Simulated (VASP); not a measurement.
# WS2 in VASP: settings compared

Aim: see how the results for WS2 move with the level of theory and the settings. Levels: BLYP+D4, PBE. Tasks: single point.

Program: VASP 6.6.1. These are calculated values, not measurements. Logs are shortened: lines on timing, memory, paths and dates and some standing lists are left out, and cuts for length are marked.

## Step 1: The cell of the first run

The cell holds a slab with vacuum, 9 atoms: a = 3.195 Å, b = 3.195 Å, c = 27.083 Å, α = 90.00°, β = 90.00°, γ = 120.00°.

## Step 2: Single point, BLYP+D4

Input file INCAR:

```
SYSTEM = WS2
PREC     = Accurate       ! precision mode
ENCUT    = 520            ! plane-wave cutoff, eV
EDIFF    = 1E-6           ! SCF threshold, eV
ISMEAR   = -1             ! smearing method
SIGMA    = 0.05           ! smearing width, eV
LREAL    = .FALSE.        ! projectors in reciprocal space
LASPH    = .TRUE.         ! aspherical terms in the spheres
NELM     = 100            ! most SCF steps
ALGO     = Normal         ! electronic algorithm
ISIF     = 2              ! what is computed and relaxed
LWAVE    = .FALSE.        ! write WAVECAR
LCHARG   = .TRUE.         ! write CHGCAR
GGA      = B5             ! functional
ALDAX    = 1.0          
AGGAX    = 1.0          
AGGAC    = 1.0          
ALDAC    = 0.0          
IVDW     = 13             ! dispersion correction
VDW_S6   = 1.0          
VDW_S8   = 2.34076671   
VDW_A1   = 0.44488865   
VDW_A2   = 4.0933009    
LELF     = .TRUE.         ! ELF
LVHAR    = .TRUE.       
NBANDS   = 49             ! bands
```

Input file KPOINTS:

```
Automatic mesh
0
G
  10 10 1
  0 0 0
```

Input file POSCAR:

```
WS2
1.0
    3.1946699364      0.0000000000      0.0000000000
   -1.5973349682      2.7666653216      0.0000000000
    0.0000000000      0.0000000000     27.0830957559
W S
3 6
Direct
    0.6666666667      0.3333333333      0.4384741126
    0.6666666667      0.3333333333      0.8809475203
    0.0000000000      0.0000000000      0.6597562309
    0.6666666667      0.3333333333      0.6015550075
    0.0000000000      0.0000000000      0.3800761032
    0.0000000000      0.0000000000      0.8227506443
    0.6666666667      0.3333333333      0.7179584187
    0.0000000000      0.0000000000      0.4966694966
    0.0000000000      0.0000000000      0.9393464560
```

Potentials or basis: VASP PAW PBE potentials, release 64 (W_sv, S).

Started as:

```bash
$ cat potpaw_PBE.64/W_sv/POTCAR potpaw_PBE.64/S/POTCAR > POTCAR
$ mpirun -np 1 vasp_std > vasp.out
```

OUTCAR:

```text
SYSTEM = WS2
   PREC = Accurate
   ENCUT = 520
   EDIFF = 1E-6
   ISMEAR = -1
   LREAL = .FALSE.
   LASPH = .TRUE.
   NELM = 100
   ISIF = 2
   GGA = B5
   IVDW = 13

 ion  position               nearest neighbor table
   1  0.667  0.333  0.438-   8 2.43   8 2.43   8 2.43   5 2.43   5 2.43   5 2.43
   2  0.667  0.333  0.881-   6 2.43   6 2.43   6 2.43   9 2.43   9 2.43   9 2.43
   3  0.000  0.000  0.660-   4 2.43   4 2.43   4 2.43   7 2.43   7 2.43   7 2.43
   4  0.667  0.333  0.602-   3 2.43   3 2.43   3 2.43
   5  0.000  0.000  0.380-   1 2.43   1 2.43   1 2.43
   6  0.000  0.000  0.823-   2 2.43   2 2.43   2 2.43
   7  0.667  0.333  0.718-   3 2.43   3 2.43   3 2.43
   8  0.000  0.000  0.497-   1 2.43   1 2.43   1 2.43
   9  0.000  0.000  0.939-   2 2.43   2 2.43   2 2.43

  LATTYP: Found a hexagonal cell.
 ALAT       =     3.1946699364
 C/A-ratio  =     8.4775880748

  Lattice vectors:

 A1 = (   3.1946699364,   0.0000000000,   0.0000000000)
 A2 = (  -1.5973349682,   2.7666653216,   0.0000000000)
 A3 = (   0.0000000000,   0.0000000000,  27.0830957559)

Analysis of symmetry for initial positions (statically):
=====================================================================
 Subroutine PRICEL returns:
 Original cell was already a primitive cell.

 Routine SETGRP: Setting up the symmetry group for a
 hexagonal supercell.

 Subroutine GETGRP returns: Found  6 space group operations
 (whereof  6 operations were pure point group operations)
 out of a pool of 24 trial point group operations.

The static configuration has the point symmetry C_3v.

Analysis of symmetry for dynamics (positions and initial velocities):
=====================================================================
 Subroutine PRICEL returns:
 Original cell was already a primitive cell.

 Routine SETGRP: Setting up the symmetry group for a
 hexagonal supercell.

 Subroutine GETGRP returns: Found  6 space group operations
 (whereof  6 operations were pure point group operations)
 out of a pool of 24 trial point group operations.

The dynamic configuration has the point symmetry C_3v.

 Subroutine INISYM returns: Found  6 space group operations
 (whereof  6 operations are pure point group operations),
 and found     1 'primitive' translations

----------------------------------------------------------------------------------------

                                     Primitive cell

  volume of cell :     239.3762

  direct lattice vectors                    reciprocal lattice vectors
     3.194669936  0.000000000  0.000000000     0.313021382  0.180722979  0.000000000
    -1.597334968  2.766665322  0.000000000     0.000000000  0.361445959  0.000000000
     0.000000000  0.000000000 27.083095756     0.000000000  0.000000000  0.036923401

  length of vectors
     3.194669936  3.194669936 27.083095756     0.361445959  0.361445959  0.036923401

  position of ions in fractional coordinates (direct lattice)
     0.666666667  0.333333333  0.438474113
     0.666666667  0.333333333  0.880947520
     0.000000000  0.000000000  0.659756231
     0.666666667  0.333333333  0.601555007
     0.000000000  0.000000000  0.380076103
     0.000000000  0.000000000  0.822750644
     0.666666667  0.333333333  0.717958419
     0.000000000  0.000000000  0.496669497
     0.000000000  0.000000000  0.939346456

  ion indices of the primitive-cell ions
   primitive index   ion index
                 1           1
                 2           2
                 3           3
                 4           4
                 5           5
                 6           6
                 7           7
                 8           8
                 9           9

----------------------------------------------------------------------------------------

 KPOINTS: Automatic mesh

Automatic generation of k-mesh.
 Grid dimensions read from file:
 generate k-points for:   10   10    1

 Generating k-lattice:

  Cartesian coordinates                     Fractional coordinates (reciprocal lattice)
     0.031302138  0.018072298  0.000000000     0.100000000 -0.000000000  0.000000000
     0.000000000  0.036144596  0.000000000     0.000000000  0.100000000  0.000000000
     0.000000000  0.000000000  0.036923401     0.000000000  0.000000000  1.000000000

  Length of vectors
     0.036144596  0.036144596  0.036923401

  Shift w.r.t. Gamma in fractional coordinates (k-lattice)
     0.000000000  0.000000000  0.000000000

 Subroutine IBZKPT returns following result:
 ===========================================

 Found     14 irreducible k-points:

 Following reciprocal coordinates:
            Coordinates               Weight
  0.000000  0.000000  0.000000      1.000000
  0.100000  0.000000  0.000000      6.000000
  0.200000  0.000000  0.000000      6.000000
  0.300000  0.000000  0.000000      6.000000
  0.400000  0.000000  0.000000      6.000000
  0.500000  0.000000  0.000000      3.000000
  0.100000  0.100000  0.000000      6.000000
  0.200000  0.100000  0.000000     12.000000
  0.300000  0.100000  0.000000     12.000000
  0.400000  0.100000  0.000000     12.000000
  0.200000  0.200000  0.000000      6.000000
  0.300000  0.200000  0.000000     12.000000
  0.400000  0.200000  0.000000      6.000000
  0.300000  0.300000  0.000000      6.000000
   k-points           NKPTS =     14   k-points in BZ     NKDIM =     14   number of bands    NBANDS=     49
   number of dos      NEDOS =    301   number of ions     NIONS =      9
   total plane-waves  NPLWV = 120960
   dimension x,y,z NGX =    24 NGY =   24 NGZ =  210
   dimension x,y,z NGXF=    48 NGYF=   48 NGZF=  420
   ions per type =               3   6
   NGX,Y,Z   is equivalent  to a cutoff of  12.49, 12.49, 12.89 a.u.
   NGXF,Y,Z  is equivalent  to a cutoff of  24.98, 24.98, 25.78 a.u.
 SYSTEM =  WS2
   PREC   = accura    normal or accurate (medium, high low for compatibility)
   ISTART =      0    job   : 0-new  1-cont  2-samecut
   ICHARG =      2    charge: 1-file 2-atom 10-const
   ISPIN  =      1    spin polarized calculation?
   LNONCOLLINEAR =      F non collinear calculations
   LSORBIT =      F    spin-orbit coupling
   LASPH  =      T    aspherical Exc in radial PAW
   ENCUT  =  520.0 eV  38.22 Ry    6.18 a.u.   5.94  5.94 50.36*2*pi/ulx,y,z
   NELM   =    100;   NELMIN=  2; NELMDL= -5     # of ELM steps
   EDIFF  = 0.1E-05   stopping-criterion for ELM
   LREAL  =      F    real-space projection
   EDIFFG = 0.1E-04   stopping-criterion for IOM
   NSW    =      0    number of steps for IOM
   IBRION =     -1    ionic relax: 0-MD 1-quasi-New 2-CG
   NFREE  =      0    steps in history (QN), initial steepest desc. (CG)
   ISIF   =      2    stress and relaxation
   ISYM   =      2    0-nonsym 1-usesym 2-fastsym
   POTIM  = 0.5000    time-step for ionic-motion
   TEBEG  =    0.0;   TEEND  =   0.0 temperature during run
   PSTRESS=    0.0 pullay stress
   NELECT =      78.0000    total number of electrons
   NUPDOWN=      -1.0000    fix difference up-down
   EMIN   =  10.00;   EMAX   =-10.00  energy-range for DOS
   EFERMI =   0.00;   METHOD = LEGACY
   ISMEAR =    -1;   SIGMA  =   0.05  broadening in eV -4-tet -1-fermi 0-gaus
   EFERMI_NEDOS =   21; number of points for ismear=-14 and -15
   IALGO  =     38    algorithm
   IMIX   =      4    mixing-type and parameters
     AMIX     =   0.40;   BMIX     =  1.00
     AMIX_MAG =   1.60;   BMIX_MAG =  1.00
  volume/ion in A,a.u.               =      26.60       179.49
  Fermi-wavevector in a.u.,A,eV,Ry     =   1.126539  2.128849 17.267005  1.269089
  Thomas-Fermi vector in A             =   2.263221
   LORBIT       =      0    0 simple, 1 ext, 2 COOP (PROOUT), +10 PAW based schemes
   GGA     = B5    functional components
   LHFCALC =     F    Hartree Fock is set to
   AEXX    =    0.0000 exact exchange contribution
   IVDW    =    13    specifies the selected vdW correction
   LEPSILON=     F    determine dielectric tensor
   LRPA    =     F    only Hartree local field effects (RPA)
 non-spin polarized calculation
  energy-cutoff  :      520.00
  volume of cell :      239.38
 maximum number of plane-waves:      6496
 NGX is ok and might be reduce to    24

 number of electron      78.0000010 magnetization

 Free energy of the ion-electron system (eV)
  ---------------------------------------------------
  ext. energy  EPLUGINS =         0.00000000
  ---------------------------------------------------
  free energy    TOTEN  =       -62.49899379 eV

  energy without entropy =      -62.49899276  energy(sigma->0) =      -62.49899328

 E-fermi :   4.1663     XC(G=0):  -7.2986

 val. band max:        3.6604900210   @ k =   0.0000   0.0000   0.0000
 cond. band min:       4.7968701015   @ k =   0.2000   0.2000   0.0000
 fundamental gap:      1.1363800805
 Fermi energy:         4.1663062839

 k-point     1 :       0.0000    0.0000    0.0000
  band No.  band energies     occupation
      1     -70.6229      2.00000
      2     -70.6205      2.00000
      3     -70.6204      2.00000
      4     -35.1026      2.00000
      5     -35.0993      2.00000
      6     -35.0992      2.00000
[... 41 lines left out ...]
     48       5.9647      0.00000
     49       6.0083      0.00000

 k-point     2 :       0.1000    0.0000    0.0000
  band No.  band energies     occupation
      1     -70.6213      2.00000
      2     -70.6190      2.00000
      3     -70.6188      2.00000
      4     -35.0971      2.00000
      5     -35.0937      2.00000
      6     -35.0936      2.00000
[... 41 lines left out ...]
     48       5.9068      0.00000
     49       6.1397      0.00000

 k-point     3 :       0.2000    0.0000    0.0000
  band No.  band energies     occupation
      1     -70.6172      2.00000
      2     -70.6149      2.00000
      3     -70.6148      2.00000
      4     -35.0836      2.00000
      5     -35.0824      2.00000
      6     -35.0792      2.00000
[... 561 lines left out ...]
     48       7.0267      0.00000
     49       7.7048      0.00000

 k-point    14 :       0.3000    0.3000    0.0000
  band No.  band energies     occupation
      1     -70.6049      2.00000
      2     -70.6026      2.00000
      3     -70.6025      2.00000
      4     -35.2241      2.00000
      5     -35.2183      2.00000
      6     -35.2181      2.00000
[... 41 lines left out ...]
     48       6.8918      0.00000
     49       8.1125      0.00000

------------------------ aborting loop because EDIFF is reached ----------------------------------------

  DFT-D4 for vdW energy calculation

  Edisp (eV):   -7.07394

  FORCE on cell =-STRESS in cart. coord.  units (eV):
  Direction    XX          YY          ZZ          XY          YZ          ZX
  --------------------------------------------------------------------------------------
  -------------------------------------------------------------------------------------
  Total       0.40519     0.40519     0.28946     0.00000     0.00000     0.00000
  in kB       2.71198     2.71198     1.93742     0.00000     0.00000     0.00000
  external pressure =        2.45 kB  Pullay stress =        0.00 kB

 VOLUME and BASIS-vectors are now :
 -----------------------------------------------------------------------------
  energy-cutoff  :      520.00
  volume of cell :      239.38
      direct lattice vectors                 reciprocal lattice vectors
     3.194669936  0.000000000  0.000000000     0.313021382  0.180722979  0.000000000
    -1.597334968  2.766665322  0.000000000     0.000000000  0.361445959  0.000000000
     0.000000000  0.000000000 27.083095756     0.000000000  0.000000000  0.036923401

 POSITION                                       TOTAL-FORCE (eV/Angst)
 -----------------------------------------------------------------------------------
      1.59733      0.92222     11.87524         0.000000     -0.000000     -0.006943
      1.59733      0.92222     23.85879         0.000000     -0.000000      0.006897
      0.00000      0.00000     17.86824        -0.000000      0.000000      0.000022
      1.59733      0.92222     16.29197         0.000000      0.000000     -0.033040
      0.00000      0.00000     10.29364        -0.000000      0.000000     -0.039194
      0.00000      0.00000     22.28263        -0.000000      0.000000     -0.024584
      1.59733      0.92222     19.44454         0.000000      0.000000      0.030520
      0.00000      0.00000     13.45135         0.000000      0.000000      0.027471
      0.00000      0.00000     25.44041        -0.000000     -0.000000      0.038852
 -----------------------------------------------------------------------------------
    total drift:                               -0.000000      0.000001     -0.000012

  FREE ENERGIE OF THE ION-ELECTRON SYSTEM (eV)
  ---------------------------------------------------
  free  energy   TOTEN  =       -69.5729387471 eV

  energy  without entropy=      -69.5729377163  energy(sigma->0) =      -69.57293823
```

Wall time 3.4 min (1 thread of Intel Xeon 6975P-C (Granite Rapids), shared host); peak memory 0.39 GiB.

Results:

| Item | Value |
| --- | --- |
| Free energy | -69.5729 eV |
| Largest force | 0.039 eV/Å |
| Band gap on the k mesh | 1.14 eV (least direct gap 2.05 eV) |
| Dispersion energy per atom | -0.786 eV |

Forces on the atoms (eV/Å):
```
W    0.000  0.000 -0.007
W    0.000  0.000  0.007
W    0.000  0.000  0.000
S    0.000  0.000 -0.033
S    0.000  0.000 -0.039
S    0.000  0.000 -0.025
S    0.000  0.000  0.031
S    0.000  0.000  0.027
S    0.000  0.000  0.039
```

Caveat: there is no dipole correction, which matters where the two faces differ; the PAW data sets were made with another functional, which shifts forces and pressure a little; spin-orbit coupling is left out, which moves the levels of the heavy elements.

## Step 3: Single point, PBE

This run uses another cell than the first one.

Input file INCAR:

```
SYSTEM = WS2
  PREC = Accurate
  ENCUT = 520
  EDIFF = 1E-7
  ISMEAR = 0
  SIGMA = 0.015
  LREAL = .False.
  LASPH = .True.
  NELM = 60
  ALGO = Normal
  ISIF = 2
  LWAVE = .False.
  LCHARG = .True.
  GGA = PE
  LELF = .True.
  LVHAR = .True.
  NBANDS = 49
```

Input file KPOINTS:

```
regular mesh
0
Gamma
  10 10 1
  0 0 0
```

Input file POSCAR:

```
WS2
1.0
    3.1829541699      0.0000000000      0.0000000000
   -1.5914770850      2.7565191702      0.0000000000
    0.0000000000      0.0000000000     28.5322178600
W S
3 6
Direct
    0.6666666667      0.3333333333      0.4343616800
    0.6666666667      0.3333333333      0.8855337800
    0.0000000000      0.0000000000      0.6592864300
    0.6666666667      0.3333333333      0.6046252100
    0.0000000000      0.0000000000      0.3797102500
    0.0000000000      0.0000000000      0.8308482800
    0.6666666667      0.3333333333      0.7139522100
    0.0000000000      0.0000000000      0.4890304200
    0.0000000000      0.0000000000      0.9401857300
```

Potentials or basis: VASP PAW PBE potentials, release 64 (W_sv, S).

Started as:

```bash
$ cat potpaw_PBE.64/W_sv/POTCAR potpaw_PBE.64/S/POTCAR > POTCAR
$ mpirun -np 1 vasp_std > vasp.out
```

It took 3.5 min on 1 thread of Intel Xeon 6975P-C (Granite Rapids), shared host; peak memory 0.39 GiB.

Results (log left out):

```
Free energy            : -70.9866 eV
Largest force          : 0.268 eV/Å
Band gap on the k mesh : 1.48 eV (least direct gap 2.11 eV)
```

Forces in eV/Å, atoms in the order of the input:
```
W    0.000  0.000 -0.012
W    0.000  0.000  0.003
W    0.000  0.000  0.004
S    0.000  0.000 -0.208
S    0.000  0.000 -0.268
S    0.000  0.000 -0.203
S    0.000  0.000  0.213
S    0.000  0.000  0.205
S    0.000  0.000  0.267
```

Levels at points of the mesh, in eV from the valence-band top:
| k point | band 37 | band 38 | band 39 | band 40 | band 41 | band 42 |
| --- | --- | --- | --- | --- | --- | --- |
| (0.00, 0.00, 0.00) | -0.68 | -0.30 | 0.00 | 2.45 | 2.45 | 2.45 |
| (0.50, 0.00, 0.00) | -1.41 | -1.37 | -1.33 | 2.40 | 2.41 | 2.42 |

Caveat: there is no dipole correction, which matters where the two faces differ; spin-orbit coupling is left out, which moves the levels of the heavy elements.
